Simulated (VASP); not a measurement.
## GaO5: single point with PBE

The system is GaO5.

```
Ga O
1.0
     3.41834    0.00000    0.00000
    -1.70917    2.96037    0.00000
     0.00000    0.00000    8.25440
Ga O
1 5
Cartesian
  0.0000 0.0000 4.1272
  0.0000 1.9736 4.9578
  1.7092 0.9868 3.2966
  1.7092 0.0000 0.0000
  -0.8546 1.4802 0.0000
  0.8546 1.4802 0.0000
```

The cell was generated, and may not be a known phase.

```json
{"Program": "VASP 6.6.1", "Task": "single point", "Functional": "PBE", "Potentials or basis": "VASP PAW PBE potentials, release 64 (Ga_d, O)", "Cutoff": "600 eV", "k mesh": "6 × 6 × 4", "Occupations": "gaussian, width 0.1 eV", "Spin": "collinear spin, ferromagnetic start", "Starting moments": "[0.0, 1.0, 1.0, 1.0, 1.0, 1.0] μB"}
```

```
Pressure                                              : 0.1 GPa
Largest force                                         : 0.036 eV/Å
Net moment                                            : 2.00 μB per cell
Site moments                                          : Ga -0.04; O +0.42, +0.29 (each value once) μB
Valence electrons inside the program's atomic spheres : Ga 11.29; O 4.84, 4.69 (each value once)
```

Forces in eV/Å, atoms in the order of the input:
```
Ga   0.000  0.000  0.000
O    0.000  0.000  0.036
O    0.000  0.000 -0.036
O    0.000  0.000  0.000
O    0.000  0.000  0.000
O    0.000  0.000  0.000
```

Stress tensor (GPa, compression positive):
```
0.03 0.00 0.00
0.00 0.03 0.00
0.00 0.00 0.14
```

Levels at points of the mesh, in eV from the Fermi level:
Spin up:
| k point | band 20 | band 21 | band 22 | band 23 | band 24 | band 25 |
| --- | --- | --- | --- | --- | --- | --- |
| (0.00, 0.00, 0.00) | -1.53 | -0.90 | -0.90 | 1.64 | 3.87 | 5.40 |
| (0.50, 0.00, 0.00) | -1.34 | -1.27 | -1.18 | -1.07 | -0.80 | 4.66 |
| (0.00, 0.00, 0.50) | -1.53 | -0.90 | -0.90 | 1.71 | 3.87 | 5.40 |
| (0.50, 0.00, 0.50) | -1.35 | -1.27 | -1.18 | -1.05 | -0.82 | 4.65 |
Spin down:
```
           k point  band 17  band 18  band 19  band 20  band 21  band 22  band 23  band 24
(0.00, 0.00, 0.00)    -1.30    -1.10    -1.10    -0.33     0.40     0.40     2.02     4.17
(0.50, 0.00, 0.00)    -1.09    -1.07    -1.03    -0.88    -0.36    -0.34    -0.04     0.24
(0.00, 0.00, 0.50)    -1.30    -1.10    -1.10    -0.42     0.40     0.40     2.13     4.17
(0.50, 0.00, 0.50)    -1.09    -1.07    -1.03    -0.88    -0.35    -0.31    -0.04     0.23
```

It took 4.7 min on 1 thread of Oxide Virtual Turin-like Processor, with other jobs on the host, peak memory 0.3 GiB.
